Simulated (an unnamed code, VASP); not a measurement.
# CsPbBr3: VASP beside the unnamed code

```
Cs Pb Br
1.0
     5.94291    0.00000    0.00000
     0.00000    6.03503    0.00000
     0.00000    0.00000    5.94291
Cs Pb Br
1 1 3
Direct
  0.00000 0.00000 0.00000
  0.50000 0.50000 0.50000
  0.00000 0.50000 0.50000
  0.50000 0.00000 0.50000
  0.50000 0.50000 0.00000
```

Change from the starting cell: uniaxial_y strain +1.6%.

Alike in both runs: task single point; functional PBE; k mesh 4 × 4 × 4; occupations fermi-dirac, width 0.02 eV; no spin polarisation.

|  | VASP | unnamed code |
| --- | --- | --- |
| version | VASP 6.6.1 | unnamed code |
| potentials or method | VASP PAW PBE potentials, release 64 (Cs_sv, Pb_d, Br) | plane waves, PAW |
| plane-wave cutoff (eV) | 520 | 420 |
| valence electrons in the cell | 44 | 44 |

|  | VASP | unnamed code | unnamed code less VASP |
| --- | --- | --- | --- |
| gap on the k mesh at the Fermi level (eV) | 1.66 | 1.66 | -0.005 |
| pressure (GPa) | 0.4 | 0.4 | +0.01 |
| traceless stress, the component that is largest in VASP (GPa) | -0.39 | -0.39 | 0.000 |

The functional is the same, so the differences come from potentials, cutoffs and numerics.

Neither program's run includes spin-orbit coupling.

Run times:

|  | VASP | unnamed code |
| --- | --- | --- |
| wall time | not given | 2.4 s |
| run on | 1 core | 4 threads |
| processor | Intel Xeon 8259CL | Arm Neoverse V1 |
| launch command | `mpirun -np 1 vasp_std > vasp.out` | `dft run input.yaml --threads 4 --pin off --max-ram 4608MiB --backend cpu --events-out ev --progress --plain --runs-dir out` |

Each time is that of a single run on a host shared with other jobs, which can slow it. A run may also have computed things that aren't shown. The unnamed code was a development build. These times show the scale of the cost.
